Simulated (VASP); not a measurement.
# TaN (P6/mmm) in VASP: a series of runs, part 3 of 3

VASP 6.6.1.

## Step 5: Single point, PBE (11.96 Å³/atom)

This run uses another cell than the first one, of 11.96 Å³/atom.

INCAR reads:

```
SYSTEM = TaN
ALGO = Normal
EDIFF = 1E-6
ENCUT = 520
GGA = PE
ISIF = 2
ISMEAR = -1
LASPH = .TRUE.
LCHARG = .FALSE.
LREAL = .FALSE.
LWAVE = .FALSE.
NBANDS = 33
NELM = 100
PREC = Accurate
SIGMA = 0.03
```

KPOINTS reads:

```
k-points
0
G
  5 5 8
  0 0 0
```

POSCAR reads:

```
TaN
1.0
    5.2866917255      0.0000000000      0.0000000000
   -2.6433458627      4.5784093362      0.0000000000
    0.0000000000      0.0000000000      2.9650340876
Ta N
3 3
Direct
    0.0000000000      0.0000000000      0.0000000000
    0.3333333333      0.6666666667      0.5000000000
    0.6666666667      0.3333333333      0.5000000000
    0.5000000000      0.0000000000      0.0000000000
    0.5000000000      0.5000000000      0.0000000000
    0.0000000000      0.5000000000      0.0000000000
```

Potentials or basis: VASP PAW PBE potentials, release 64 (Ta_pv, N).

Run with:

```bash
> cat potpaw_PBE.64/Ta_pv/POTCAR potpaw_PBE.64/N/POTCAR > POTCAR
> mpirun -np 1 vasp_std > vasp.out
```

OUTCAR:

```text
SYSTEM = TaN
   EDIFF = 1E-6
   ENCUT = 520
   GGA = PE
   ISIF = 2
   ISMEAR = -1
   LASPH = .TRUE.
   LREAL = .FALSE.
   NELM = 100
   PREC = Accurate

 ion  position               nearest neighbor table
   1  0.000  0.000  0.000-   6 2.64   6 2.64   5 2.64   5 2.64   4 2.64   4 2.64   3 3.39   3 3.39
                             2 3.39   2 3.39   2 3.39   3 3.39   2 3.39   3 3.39   2 3.39   3 3.39
   2  0.333  0.667  0.500-   4 2.13   4 2.13   6 2.13   6 2.13   5 2.13   5 2.13   3 3.05   3 3.05
                             3 3.05   1 3.39   1 3.39   1 3.39   1 3.39   1 3.39   1 3.39
   3  0.667  0.333  0.500-   4 2.13   4 2.13   6 2.13   6 2.13   5 2.13   5 2.13   2 3.05   2 3.05
                             2 3.05   1 3.39   1 3.39   1 3.39   1 3.39   1 3.39   1 3.39
   4  0.500  0.000  0.000-   2 2.13   3 2.13   2 2.13   3 2.13   1 2.64   1 2.64
   5  0.500  0.500  0.000-   2 2.13   3 2.13   2 2.13   3 2.13   1 2.64   1 2.64
   6  0.000  0.500  0.000-   2 2.13   3 2.13   2 2.13   3 2.13   1 2.64   1 2.64

  LATTYP: Found a hexagonal cell.
 ALAT       =     5.2866917255
 C/A-ratio  =     0.5608486822

  Lattice vectors:

 A1 = (   5.2866917255,   0.0000000000,   0.0000000000)
 A2 = (  -2.6433458627,   4.5784093362,   0.0000000000)
 A3 = (   0.0000000000,   0.0000000000,   2.9650340876)

Analysis of symmetry for initial positions (statically):
=====================================================================
 Subroutine PRICEL returns:
 Original cell was already a primitive cell.

 Routine SETGRP: Setting up the symmetry group for a
 hexagonal supercell.

 Subroutine GETGRP returns: Found 24 space group operations
 (whereof 24 operations were pure point group operations)
 out of a pool of 24 trial point group operations.

The static configuration has the point symmetry D_6h.

Analysis of symmetry for dynamics (positions and initial velocities):
=====================================================================
 Subroutine PRICEL returns:
 Original cell was already a primitive cell.

 Routine SETGRP: Setting up the symmetry group for a
 hexagonal supercell.

 Subroutine GETGRP returns: Found 24 space group operations
[... 135 lines left out ...]
   GGA     = PE    functional components
   LHFCALC =     F    Hartree Fock is set to
   AEXX    =    0.0000 exact exchange contribution
   IVDW    =     0    specifies the selected vdW correction
   LEPSILON=     F    determine dielectric tensor
   LRPA    =     F    only Hartree local field effects (RPA)
 non-spin polarized calculation
  energy-cutoff  :      520.00
  volume of cell :       71.77
 maximum number of plane-waves:      1951
 NGX is ok and might be reduce to    40

 number of electron      48.0000004 magnetization

 Free energy of the ion-electron system (eV)
  ---------------------------------------------------
  ext. energy  EPLUGINS =         0.00000000
  ---------------------------------------------------
  free energy    TOTEN  =       -64.77086430 eV

  energy without entropy =      -64.76856804  energy(sigma->0) =      -64.76971617

 E-fermi :   7.6090     XC(G=0): -12.7465

 val. band max:        7.5435541711   @ k =   0.0000   0.0000   0.3750
 cond. band min:       7.6778035109   @ k =   0.2000   0.0000   0.2500
 fundamental gap:      0.1342493398
 Fermi energy:         7.6089839478

 k-point     1 :       0.0000    0.0000    0.0000
  band No.  band energies     occupation
      1     -28.6396      2.00000
      2     -28.6396      2.00000
      3     -28.3086      2.00000
      4     -28.3086      2.00000
      5     -28.1153      2.00000
      6     -28.0088      2.00000
[... 853 lines left out ...]
     32      11.2214      0.00000
     33      12.5206      0.00000

 [... further k-points ...]

------------------------ aborting loop because EDIFF is reached ----------------------------------------

  FORCE on cell =-STRESS in cart. coord.  units (eV):
  Direction    XX          YY          ZZ          XY          YZ          ZX
  --------------------------------------------------------------------------------------
  -------------------------------------------------------------------------------------
  Total       -2.2816431     -2.2816431     -4.5760057     -0.0000000      0.0000000     -0.0000000
  in kB      -50.9366044    -50.9366044   -102.1571668     -0.0000000      0.0000000     -0.0000000
  external PRESSURE =     -68.0101252 kB  Pullay stress =       0.0000000 kB

 VOLUME and BASIS-vectors are now :
 -----------------------------------------------------------------------------
  energy-cutoff  :      520.00
  volume of cell :       71.77
      direct lattice vectors                 reciprocal lattice vectors
     5.286691725  0.000000000  0.000000000     0.189154211  0.109208234  0.000000000
    -2.643345863  4.578409336  0.000000000     0.000000000  0.218416469  0.000000000
     0.000000000  0.000000000  2.965034088     0.000000000  0.000000000  0.337264251

 POSITION                                       TOTAL-FORCE (eV/Angst)
 -----------------------------------------------------------------------------------
      0.00000      0.00000      0.00000         0.000000      0.000000      0.000000
     -0.00000      3.05227      1.48252        -0.000000      0.000000      0.000000
      2.64335      1.52614      1.48252         0.000000      0.000000     -0.000000
      2.64335      0.00000      0.00000         0.000000      0.000000      0.000000
      1.32167      2.28920      0.00000         0.000000      0.000000      0.000000
     -1.32167      2.28920      0.00000         0.000000      0.000000      0.000000
 -----------------------------------------------------------------------------------
    total drift:                               -0.000000      0.000000     -0.000000

  FREE ENERGIE OF THE ION-ELECTRON SYSTEM (eV)
  ---------------------------------------------------
  free  energy   TOTEN  =       -64.7708642957 eV

  energy  without entropy=      -64.7685680366  energy(sigma->0) =      -64.76971617
```

OSZICAR:

```text
N       E                     dE             d eps       ncg     rms          rms(c)
DAV:   1     0.447456940454E+03    0.44746E+03   -0.25717E+04  1650   0.150E+03
DAV:   2    -0.458263980004E+02   -0.49328E+03   -0.47211E+03  1904   0.447E+02
DAV:   3    -0.750184762256E+02   -0.29192E+02   -0.28619E+02  2001   0.104E+02
DAV:   4    -0.756752373069E+02   -0.65676E+00   -0.64843E+00  2139   0.148E+01
DAV:   5    -0.756891574539E+02   -0.13920E-01   -0.13903E-01  2068   0.175E+00    0.414E+01
DAV:   6    -0.654223293622E+02    0.10267E+02   -0.51722E+01  2092   0.385E+01    0.175E+01
DAV:   7    -0.649739814850E+02    0.44835E+00   -0.42712E+00  2136   0.139E+01    0.104E+01
DAV:   8    -0.648151309780E+02    0.15885E+00   -0.77072E-01  2078   0.506E+00    0.411E+00
DAV:   9    -0.647726163318E+02    0.42515E-01   -0.11362E-01  2045   0.296E+00    0.503E-01
DAV:  10    -0.647711667792E+02    0.14496E-02   -0.20851E-02  2088   0.749E-01    0.232E-01
DAV:  11    -0.647708901925E+02    0.27659E-03   -0.29138E-03  2097   0.339E-01    0.526E-02
DAV:  12    -0.647708650381E+02    0.25154E-04   -0.24303E-04  2104   0.101E-01    0.221E-02
DAV:  13    -0.647708640434E+02    0.99474E-06   -0.11983E-05  2050   0.239E-02    0.477E-03
DAV:  14    -0.647708642957E+02   -0.25237E-06   -0.11354E-06  1318   0.655E-03
   1 F= -.64770864E+02 E0= -.64769716E+02  d E =-.229626E-02
```

stdout:

```text
POSCAR found type information on POSCAR TaN
 POSCAR found :  2 types and       6 ions
 scaLAPACK will be used
 LDA part: xc-table for (Slater+PW92), standard interpolation
 POSCAR, INCAR and KPOINTS ok, starting setup
 FFT: planning ... GRIDC
 FFT: planning ... GRID_SOFT
 FFT: planning ... GRID
 WAVECAR not read
 entering main loop
```

Run time: 59 s. Hardware: 1 thread of Intel Xeon Platinum 8259CL at 2.50GHz (Skylake/Cascade Lake), shared host; peak memory 0.21 GiB.

What came out:

* Free energy: -64.7709 eV
* Pressure: -6.8 GPa
* Band gap on the k mesh: zero (bands 24 and 25 overlap by 1.94 eV)

Levels at points of the mesh, in eV from the Fermi level:
| k point | band 22 | band 23 | band 24 | band 25 | band 26 | band 27 |
| --- | --- | --- | --- | --- | --- | --- |
| (0.00, 0.00, 0.00) | -2.33 | -1.94 | -1.13 | -1.13 | 0.77 | 0.77 |
| (0.00, 0.00, 0.50) | -2.95 | -1.80 | 0.80 | 0.80 | 1.33 | 1.57 |

Caveat: the stress differs along the axes, from -10 to -5 GPa; spin-orbit coupling is left out, which moves the levels of the heavy elements.

## Step 6: The runs side by side

| cell | gap on the mesh (eV) | pressure (GPa) |
| --- | --- | --- |
| a = 5.115, b = 5.115, c = 2.869 Å, angles 90.0, 90.0, 120.0°, 6 atoms | none | 26.7 |
| a = 5.168, b = 5.168, c = 2.898 Å, angles 90.0, 90.0, 120.0°, 6 atoms | none | 14.8 |
| a = 5.219, b = 5.219, c = 2.927 Å, angles 90.0, 90.0, 120.0°, 6 atoms | none | 4.6 |
| a = 5.287, b = 5.287, c = 2.965 Å, angles 90.0, 90.0, 120.0°, 6 atoms | none | -6.8 |

Alike in all rows: task single point; level PBE; potentials or basis VASP PAW PBE potentials, release 64 (Ta_pv, N); no spin polarisation; k mesh 5 × 5 × 8; cutoff (eV) 520; smearing fermi-dirac 0.03 eV.

Caveats: spin-orbit coupling is left out, which moves the levels of the heavy elements; the cell stands under pressure (at least some runs); the stress differs along the axes, from 24 to 31 GPa (at least some runs); the stress differs along the axes, from -10 to -5 GPa (at least some runs).

Total energies depend on the potentials used, so only differences within one code and one set of settings carry meaning.

The gap in the log of VASP goes by the Fermi energy; the results here count the filled bands.